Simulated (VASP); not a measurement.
# Be (P6_3/mmc) in VASP: further runs

The runs below take Be through single point, relaxation of cell and atoms, with PBEsol.

All numbers are computed with VASP 6.6.1; they aren't measurements. Logs are shortened: lines on timing, memory, paths and dates and some standing lists are left out, and cuts for length are marked.

## 1. The cell of the first run

Symmetry: P6_3/mmc, No. 194, hexagonal system. Conventional cell: a = 2.250 Å, b = 2.250 Å, c = 3.546 Å, α = 90.00°, β = 90.00°, γ = 120.00°. Be (site symmetry -6m2) has 12 Be at 2.20 to 2.25 Å within 2.9 Å.

## 2. Single point, PBEsol

Contents of INCAR:

```
SYSTEM = Be
PREC     = Accurate       ! precision mode
ENCUT    = 520            ! plane-wave cutoff, eV
EDIFF    = 1E-6           ! SCF threshold, eV
ISMEAR   = -1             ! smearing method
SIGMA    = 0.1            ! smearing width, eV
LREAL    = .False.        ! projectors in reciprocal space
LASPH    = .True.         ! aspherical terms in the spheres
NELM     = 100            ! most SCF steps
ALGO     = Normal         ! electronic algorithm
ISIF     = 2              ! what is computed and relaxed
LWAVE    = .False.        ! write WAVECAR
LCHARG   = .False.        ! write CHGCAR
GGA      = PS             ! functional
NBANDS   = 9              ! bands
```

Contents of KPOINTS:

```
regular mesh
0
Gamma
  24 24 14
  0 0 0
```

Contents of POSCAR:

```
Be
1.0
    2.2504757214      0.0000000000      0.0000000000
   -1.1252378607      1.9489691453      0.0000000000
    0.0000000000      0.0000000000      3.5456578737
Be
2
Direct
    0.3333333333      0.6666666667      0.2500000000
    0.6666666667      0.3333333333      0.7500000000
```

Potentials or basis: VASP PAW PBE potentials, release 64 (Be).

The run is started by

```console
> cat potpaw_PBE.64/Be/POTCAR > POTCAR
> mpirun -np 1 vasp_std > vasp.out
```

OUTCAR:

```text
SYSTEM = Be
   PREC = Accurate
   ENCUT = 520
   EDIFF = 1E-6
   ISMEAR = -1
   LREAL = .False.
   LASPH = .True.
   NELM = 100
   ISIF = 2
   GGA = PS

 ion  position               nearest neighbor table
   1  0.333  0.667  0.250-   2 2.20   2 2.20   2 2.20   2 2.20   2 2.20   2 2.20
   2  0.667  0.333  0.750-   1 2.20   1 2.20   1 2.20   1 2.20   1 2.20   1 2.20

  LATTYP: Found a hexagonal cell.
 ALAT       =     2.2504757214
 C/A-ratio  =     1.5755148300

  Lattice vectors:

 A1 = (   2.2504757214,   0.0000000000,   0.0000000000)
 A2 = (  -1.1252378607,   1.9489691453,   0.0000000000)
 A3 = (   0.0000000000,   0.0000000000,   3.5456578737)

Analysis of symmetry for initial positions (statically):
=====================================================================
 Subroutine PRICEL returns:
 Original cell was already a primitive cell.

 Routine SETGRP: Setting up the symmetry group for a
 hexagonal supercell.

 Subroutine GETGRP returns: Found 24 space group operations
 (whereof 12 operations were pure point group operations)
 out of a pool of 24 trial point group operations.

The static configuration has the point symmetry D_3d.
 The point group associated with its full space group is D_6h.

Analysis of symmetry for dynamics (positions and initial velocities):
=====================================================================
 Subroutine PRICEL returns:
 Original cell was already a primitive cell.

 Routine SETGRP: Setting up the symmetry group for a
 hexagonal supercell.

 Subroutine GETGRP returns: Found 24 space group operations
 (whereof 12 operations were pure point group operations)
 out of a pool of 24 trial point group operations.

The dynamic configuration has the point symmetry D_3d.
 The point group associated with its full space group is D_6h.

 Subroutine INISYM returns: Found 24 space group operations
 (whereof 12 operations are pure point group operations),
 and found     1 'primitive' translations

----------------------------------------------------------------------------------------

                                     Primitive cell

  volume of cell :      15.5516

  direct lattice vectors                    reciprocal lattice vectors
     2.250475721  0.000000000  0.000000000     0.444350495  0.256545878  0.000000000
    -1.125237861  1.948969145  0.000000000     0.000000000  0.513091755  0.000000000
     0.000000000  0.000000000  3.545657874     0.000000000  0.000000000  0.282035108

  length of vectors
     2.250475721  2.250475721  3.545657874     0.513091755  0.513091755  0.282035108

  position of ions in fractional coordinates (direct lattice)
[... 87 lines left out ...]
   POTIM  = 0.5000    time-step for ionic-motion
   TEBEG  =    0.0;   TEEND  =   0.0 temperature during run
   PSTRESS=    0.0 pullay stress
   NELECT =       4.0000    total number of electrons
   NUPDOWN=      -1.0000    fix difference up-down
   EMIN   =  10.00;   EMAX   =-10.00  energy-range for DOS
   EFERMI =   0.00;   METHOD = LEGACY
   ISMEAR =    -1;   SIGMA  =   0.10  broadening in eV -4-tet -1-fermi 0-gaus
   EFERMI_NEDOS =   21; number of points for ismear=-14 and -15
   IALGO  =     38    algorithm
   IMIX   =      4    mixing-type and parameters
     AMIX     =   0.40;   BMIX     =  1.00
     AMIX_MAG =   1.60;   BMIX_MAG =  1.00
  volume/ion in A,a.u.               =       7.78        52.47
  Fermi-wavevector in a.u.,A,eV,Ry     =   1.041125  1.967441 14.747910  1.083941
  Thomas-Fermi vector in A             =   2.175731
   LORBIT       =      0    0 simple, 1 ext, 2 COOP (PROOUT), +10 PAW based schemes
   GGA     = PS    functional components
   LHFCALC =     F    Hartree Fock is set to
   AEXX    =    0.0000 exact exchange contribution
   IVDW    =     0    specifies the selected vdW correction
   LEPSILON=     F    determine dielectric tensor
   LRPA    =     F    only Hartree local field effects (RPA)
 non-spin polarized calculation
  energy-cutoff  :      520.00
  volume of cell :       15.55
 maximum number of plane-waves:       434
 NGX is ok and might be reduce to    18

 number of electron       4.0000000 magnetization

 Free energy of the ion-electron system (eV)
  ---------------------------------------------------
  ext. energy  EPLUGINS =         0.00000000
  ---------------------------------------------------
  free energy    TOTEN  =        -7.99685201 eV

  energy without entropy =       -7.99132466  energy(sigma->0) =       -7.99408833

 E-fermi :   7.1361     XC(G=0): -10.6627

 val. band max:        7.1038461370   @ k =   0.2917   0.2917   0.0000
 cond. band min:       7.1581487566   @ k =   0.2917   0.2500   0.0000
 fundamental gap:      0.0543026196
 Fermi energy:         7.1361273333

 k-point     1 :       0.0000    0.0000    0.0000
  band No.  band energies     occupation
      1      -4.2828      2.00000
      2       2.6268      2.00000
      3       8.3258      0.00001
      4      23.3667      0.00000
      5      23.3667      0.00000
      6      26.2430      0.00000
      7      26.2430      0.00000
      8      28.3541      0.00000
      9      34.5372      0.00000
[... 265 lines left out ...]
 k-point    24 :       0.4583    0.0417    0.0000
  band No.  band energies     occupation
      1       1.9569      2.00000
      2       4.2138      2.00000
      3      10.6780      0.00000
      4      13.9432      0.00000
      5      13.9544      0.00000
      6      15.6554      0.00000
      7      18.3695      0.00000
      8      24.2439      0.00000
      9      27.4249      0.00000

 [... further k-points ...]

------------------------ aborting loop because EDIFF is reached ----------------------------------------

  FORCE on cell =-STRESS in cart. coord.  units (eV):
  Direction    XX          YY          ZZ          XY          YZ          ZX
  --------------------------------------------------------------------------------------
  -------------------------------------------------------------------------------------
  Total        0.1320744      0.1320744      0.1399573      0.0000000      0.0000000      0.0000000
  in kB       13.6067043     13.6067043     14.4188339      0.0000000      0.0000000      0.0000000
  external PRESSURE =      13.8774142 kB  Pullay stress =       0.0000000 kB

 VOLUME and BASIS-vectors are now :
 -----------------------------------------------------------------------------
  energy-cutoff  :      520.00
  volume of cell :       15.55
      direct lattice vectors                 reciprocal lattice vectors
     2.250475721  0.000000000  0.000000000     0.444350495  0.256545878  0.000000000
    -1.125237861  1.948969145  0.000000000     0.000000000  0.513091755  0.000000000
     0.000000000  0.000000000  3.545657874     0.000000000  0.000000000  0.282035108

 POSITION                                       TOTAL-FORCE (eV/Angst)
 -----------------------------------------------------------------------------------
     -0.00000      1.29931      0.88641         0.000000      0.000000      0.000000
      1.12524      0.64966      2.65924         0.000000      0.000000      0.000000
 -----------------------------------------------------------------------------------
    total drift:                                0.000000     -0.000000      0.000000

  FREE ENERGIE OF THE ION-ELECTRON SYSTEM (eV)
  ---------------------------------------------------
  free  energy   TOTEN  =        -7.9968520058 eV

  energy  without entropy=       -7.9913246555  energy(sigma->0) =       -7.99408833
```

OSZICAR:

```text
N       E                     dE             d eps       ncg     rms          rms(c)
DAV:   1    -0.313940554464E+01   -0.31394E+01   -0.17762E+03  8848   0.365E+02
DAV:   2    -0.797528038595E+01   -0.48359E+01   -0.46649E+01 13283   0.543E+01
DAV:   3    -0.803050625808E+01   -0.55226E-01   -0.54806E-01  9953   0.391E+00
DAV:   4    -0.803058701286E+01   -0.80755E-04   -0.80752E-04 10982   0.159E-01
DAV:   5    -0.803058705321E+01   -0.40350E-07   -0.39541E-07  9786   0.344E-03    0.126E+00
DAV:   6    -0.800675060425E+01    0.23836E-01   -0.26350E-03  9355   0.511E-01    0.768E-01
DAV:   7    -0.799685341840E+01    0.98972E-02   -0.36249E-03  9203   0.526E-01    0.150E-02
DAV:   8    -0.799685137449E+01    0.20439E-05   -0.14479E-05  9828   0.267E-02    0.642E-03
DAV:   9    -0.799685200582E+01   -0.63132E-06   -0.43058E-07  8753   0.434E-03
   1 F= -.79968520E+01 E0= -.79940883E+01  d E =-.552735E-02
```

stdout:

```text
POSCAR found type information on POSCAR Be
 POSCAR found :  1 types and       2 ions
 scaLAPACK will be used
 -----------------------------------------------------------------------------
|                                                                             |
|                                                                             |
|     You enforced a specific xc type in the INCAR file but a different       |
|     I HOPE YOU KNOW WHAT YOU ARE DOING!                                     |
|                                                                             |
 -----------------------------------------------------------------------------

 LDA part: xc-table for (Slater+PW92), standard interpolation
 POSCAR, INCAR and KPOINTS ok, starting setup
 FFT: planning ... GRIDC
 FFT: planning ... GRID_SOFT
 FFT: planning ... GRID
 WAVECAR not read
 entering main loop
```

It took 26 s on 1 thread of Intel Xeon 6975P-C (Granite Rapids), shared host; peak memory 0.17 GiB.

Results:

```yaml
Free_energy: -7.9969 eV
Pressure: 1.4 GPa
Band_gap_on_the_k_mesh: zero (bands 2 and 3 overlap by 2.07 eV)
```

Levels at points of the mesh, in eV from the Fermi level:
```
           k point  band 1  band 2  band 3  band 4  band 5  band 6
(0.00, 0.00, 0.00)  -11.42   -4.51    1.19   16.23   16.23   19.11
(0.50, 0.00, 0.00)   -5.07   -3.13    3.68    6.56    6.87    9.54
(0.00, 0.00, 0.50)   -9.25   -9.25   10.85   10.85   17.90   17.90
(0.50, 0.00, 0.50)   -3.68   -3.68    1.65    1.65   12.18   12.18
```

Caveat: the PAW data sets were made with another functional, which shifts forces and pressure a little.

## 3. Relaxation of cell and atoms, PBEsol, target pressure 1 GPa, at which the enthalpy is minimised

This run uses another cell than the first one, of 7.84 Å³/atom.

Contents of INCAR:

```
  ALGO = Normal
  EDIFF = 1E-6
  EDIFFG = -0.002
  ENCUT = 600
  GGA = PS
  IBRION = 2
  ISIF = 3
  ISMEAR = -1
  LASPH = T
  LCHARG = F
  LREAL = F
  LWAVE = F
  NELM = 60
  NSW = 100
  PREC = Accurate
  PSTRESS = 10.0
  SIGMA = 0.1
```

Contents of KPOINTS:

```
k-points
0
Gamma
  24 24 14
```

Contents of POSCAR:

```
Be
1.0
    2.2567956629      0.0000000000      0.0000000000
   -1.1283978314      1.9544423752      0.0000000000
    0.0000000000      0.0000000000      3.5543541683
Be
2
Direct
    0.3333333333      0.6666666667      0.2500000000
    0.6666666667      0.3333333333      0.7500000000
```

Potentials or basis: VASP PAW PBE potentials, release 64 (Be).

The run is started by

```console
> cat potpaw_PBE.64/Be/POTCAR > POTCAR
> mpirun -np 1 vasp_std > vasp.out
```

It took 32 s on 1 thread of Intel Xeon 6975P-C (Granite Rapids), shared host; peak memory 0.16 GiB.

It converged, with:

* Free energy: -7.9972 eV
* Relaxed volume: 7.80 Å³/atom
* Relaxed cell: a = 2.253 Å, b = 2.253 Å, c = 3.549 Å, α = 90.00°, β = 90.00°, γ = 120.00°
* Space group after relaxing (to 0.1 Å): P6_3/mmc (No. 194)
* Energy change on relaxing (the run minimises the enthalpy): +0.2 meV/atom
* Ionic steps: 5
* Pressure after relaxing: 1.0 GPa
* Band gap on the k mesh: zero (bands 2 and 3 overlap by 2.07 eV)

Step by step:
```csv
step,energy change (eV),largest force (eV/Å),pressure (GPa),volume (Å³)
1,0.0000,0.0000,0.37,15.68
2,0.0003,0.0000,0.93,15.61
3,0.0003,0.0000,1.00,15.60
4,0.0003,0.0000,1.01,15.60
5,0.0003,0.0000,1.01,15.60
```

Final structure:
```xyz
2
Lattice="2.2526 0.0000 0.0000 -1.1263 1.9508 0.0000 0.0000 0.0000 3.5492" Properties=species:S:1:pos:R:3 pbc="T T T"
Be    0.0000    1.3005    0.8873
Be    1.1263    0.6503    2.6619
```

Levels at points of the mesh, in eV from the Fermi level:
```tsv
k point	band 1	band 2	band 3	band 4	band 5	band 6
(0.00, 0.00, 0.00)	-11.40	-4.50	1.18	16.19	16.19	19.06
(0.50, 0.00, 0.00)	-5.06	-3.13	3.67	6.54	6.85	9.52
(0.00, 0.00, 0.50)	-9.24	-9.24	10.82	10.82	17.86	17.86
(0.50, 0.00, 0.50)	-3.67	-3.67	1.64	1.64	12.16	12.16
```

Caveat: the cell is relaxed towards a set pressure, so the run minimises the enthalpy, not the energy; the PAW data sets were made with another functional, which shifts forces and pressure a little.

The gap in the log of VASP goes by the Fermi energy; the results here count the filled bands.